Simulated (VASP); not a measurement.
Write the native input for VASP 6.6.1 that does the following.

| Quantity | Value |
| --- | --- |
| Task | single point |
| Functional | PBE |
| Potentials or basis | VASP PAW PBE potentials, release 64 (Hf_pv, O) |
| Cutoff | 600 eV |
| k mesh | 8 × 8 × 8 |
| Occupations | gaussian, width 0.02 eV |
| Spin | no spin polarisation |
| Dipole correction | no |
| Further INCAR settings | ALGO = Normal; EDIFF = 1e-06; NBANDS = 18 |

The structure of HfO2 lies in POSCAR:

```
HfO2
1.0
    0.0000000000      2.5150000000      2.5150000000
    2.5150000000      0.0000000000      2.5150000000
    2.5150000000      2.5150000000      0.0000000000
Hf O
1 2
Direct
    0.0000000000      0.0000000000      0.0000000000
    0.2500000000      0.2500000000      0.2500000000
    0.7500000000      0.7500000000      0.7500000000
```

One way to write it, as run:

INCAR

```
SYSTEM = HfO2
  PREC = Accurate
  ENCUT = 600
  EDIFF = 1E-6
  ISMEAR = 0
  SIGMA = 0.02
  LREAL = .FALSE.
  LASPH = .TRUE.
  NELM = 120
  ALGO = Normal
  ISIF = 2
  LWAVE = .FALSE.
  LCHARG = .TRUE.
  GGA = PE
  LELF = .TRUE.
  LVHAR = .TRUE.
  NBANDS = 18
  GGA_COMPAT = .FALSE.
```

KPOINTS

```
Automatic mesh
0
G
  8 8 8
  0 0 0
```

Potentials or basis: VASP PAW PBE potentials, release 64 (Hf_pv, O).

The run is started by

```bash
$ cat potpaw_PBE.64/Hf_pv/POTCAR potpaw_PBE.64/O/POTCAR > POTCAR
$ mpirun -np 1 vasp_std > vasp.out
```

It gave:

```yaml
Pressure: 6.5 GPa
Band_gap_on_the_k_mesh: 3.87 eV
```

Caveat: the cell stands under pressure; spin-orbit coupling is left out, which moves the levels of the heavy elements.

It took 22 s on 1 thread of Intel Xeon 8481C, on a shared host, peak memory 0.17 GiB.
